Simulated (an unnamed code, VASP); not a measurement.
**One calculation of AlN, two programs**

```
Al N
1.0
    -3.11356    0.00000    0.00000
     0.00000    5.39284    0.00000
     1.55678   -2.69642   -4.98335
Al N
4 4
Cartesian
  -1.6272 -0.8728 -4.9758
  -0.0704 1.8236 -4.9758
  0.0704 3.5693 -2.4841
  -1.4864 0.8728 -2.4841
  -1.4939 -0.8428 -3.0723
  0.0629 1.8536 -3.0723
  -0.0629 3.5392 -0.5807
  -1.6197 0.8428 -0.5807
```

Change from the starting cell: mode 4 frozen in at -0.070 Å and mode 15 at +0.056 Å (largest displacements).

Alike in both runs: task single point; functional PBEsol; k mesh 8 × 8 × 8; occupations gaussian, width 0.05 eV; no spin polarisation.

|  | VASP | unnamed code |
| --- | --- | --- |
| version | VASP 6.6.1 | unnamed code |
| potentials or method | VASP PAW PBE potentials, release 64 (Al, N) | scalar-relativistic, plane waves, PAW |
| plane-wave cutoff (eV) | 520 | 520 |
| valence electrons in the cell | 32 | 32 |

VASP gave:

| Property | Result |
| --- | --- |
| gap on the k mesh at the Fermi level (eV) | 4.03 |
| least direct gap on the mesh (eV) | 4.03 |
| pressure (GPa) | 0.9 |
| traceless stress, the component that is largest in VASP (GPa) | 7.47 |
| rms of the force components (eV/Å) | 0.803 |

Question: Which values does the unnamed code return?

Answer: gap on the k mesh at the Fermi level (eV): 4.02; least direct gap on the mesh (eV): 4.02; pressure (GPa): 0.9; traceless stress, the component that is largest in VASP (GPa): 7.37; rms of the force components (eV/Å): 0.795.

VASP's potentials were made for PBE, not for PBEsol, and the unnamed code warns of the same on its side. Atom by atom the forces differ by 0.007 eV/Å (rms over components).

Time and hardware:

- unnamed code: 15 s of wall time on 2 threads of an Arm Neoverse V1, started by `dft run input.yaml --threads 2 --pin off --max-ram 4096MiB --backend cpu --events-out ev --progress --plain --runs-dir out`.

Each run was timed once on a shared host, so it is rough. A run may also have computed things that aren't shown. The unnamed code was a development build. These times show the scale of the cost.
